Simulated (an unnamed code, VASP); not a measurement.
One calculation of GaBAs2, two programs

The input INCAR:

```
SYSTEM = GaBAs2
PREC = Accurate
ENCUT = 520
EDIFF = 1E-6
ISMEAR = -1
SIGMA = 0.02
LREAL = .False.
LASPH = .True.
NELM = 150
ALGO = Normal
ISIF = 2
LWAVE = .False.
LCHARG = .False.
MAGMOM = 0 0 0 0 0 0 0 0 0 0 0 0 0 0 0 0 0 0 0 0 0 0 0 0
LORBIT = 11
LSORBIT = .True.
GGA_COMPAT = .False.
LORBMOM = .True.
GGA = PE
NBANDS = 70
KPAR = 4
```

File KPOINTS:

```
regular mesh
0
Gamma
  8 8 8
  0 0 0
```

Contents of POSCAR:

```
GaBAs2
1.0
   -2.6349550274      2.6349550274      5.1058354695
    2.6349550274     -2.6349550274      5.1058354695
    2.6349550274      2.6349550274     -5.1058354695
B As Ga
2 4 2
Direct
    0.0000000000      0.0000000000      0.0000000000
    0.7500000000      0.2500000000      0.5000000000
    0.3750000000      0.3233544014      0.4483544014
    0.0733544014      0.6250000000     -0.0516455986
    0.8750000000      0.9266455986      0.5516455986
    0.6766455986      0.1250000000      0.0516455986
    0.5000000000      0.5000000000      0.0000000000
    0.2500000000      0.7500000000      0.5000000000
```

Input for the unnamed code:

```yaml
crystal:
  lattice:
    - [-2.6349550274, 2.6349550274, 5.1058354695]
    - [2.6349550274, -2.6349550274, 5.1058354695]
    - [2.6349550274, 2.6349550274, -5.1058354695]
  atoms:
    - { symbol: B, position: [0.0, 0.0, 0.0] }
    - { symbol: As, position: [0.375, 0.3233544014, 0.4483544014] }
    - { symbol: B, position: [0.75, 0.25, 0.5] }
    - { symbol: As, position: [0.0733544014, 0.625, -0.0516455986] }
    - { symbol: Ga, position: [0.5, 0.5, 0.0] }
    - { symbol: As, position: [0.875, 0.9266455986, 0.5516455986] }
    - { symbol: Ga, position: [0.25, 0.75, 0.5] }
    - { symbol: As, position: [0.6766455986, 0.125, 0.0516455986] }
kpoints:
  mp_grid: { grid: [8, 8, 8] }
  band_path:
    path:
      - [0.0, 0.0, 0.0]
      - [0.0, 0.0, 0.5]
      - [0.25, 0.25, 0.25]
      - [0.0, 0.5, 0.0]
      - [0.5, 0.5, -0.5]
      - [0.3165813798, 0.6834186202, -0.3165813798]
      - [-0.3165813798, 0.3165813798, 0.3165813798]
      - [-0.1331627596, 0.1331627596, 0.5]
      - [0.5, 0.5, -0.1331627596]
      - [0.166667, 0.166667, -0.166667]
      - [0.05, 0.05, -0.05]
    npoints: 1
hamiltonian:
  xc: pbe
scf:
  occupations: { method: fermi_dirac, width: 0.02 }
  n_extra_bands: 12
magnetization:
  noncollinear: true
  spin_orbit: true
output:
  forces: true
  stress: true
  eigenvalues: true
```

Alike in both runs: task single point; functional PBE; k mesh 8 × 8 × 8; occupations fermi-dirac, width 0.02 eV; non-collinear spin, spin-orbit coupling.

|  | VASP | unnamed code |
| --- | --- | --- |
| version | VASP 6.6.1 | unnamed code |
| potentials or method | VASP PAW PBE potentials, release 64 (B, As, Ga_d) | plane waves, PAW |
| plane-wave cutoff (eV) | 520 | 420 |
| valence electrons in the cell | 52 | 92 |

```tsv
	VASP	unnamed code	unnamed code less VASP
pressure (GPa)	2.8	2.5	-0.34
rms of the force components (eV/Å)	0.077	0.082	+0.0046
```

VASP's potentials hold 52 valence electrons a cell and the unnamed code's 92, so a difference there can come from the potentials and not from the codes.

How long it took:

|  | unnamed code | VASP |
| --- | --- | --- |
| wall time | 84 s | not given |
| run on | 4 threads | 4 cores (one MPI rank each) |
| processor | AMD EPYC 7R43 (Zen 3) | Intel Xeon Platinum 8559C (Emerald Rapids) |
| launch command | `dft run input.yaml --threads 4 --pin off --max-ram 6451MiB --backend cpu --events-out ev --progress --plain --runs-dir out` | `mpirun -np 4 vasp_ncl > vasp.out` |

Each time is that of a single run on a shared host, so it is rough. A run may also have computed things that aren't shown. The unnamed code was a development build. These times show the scale of the cost.
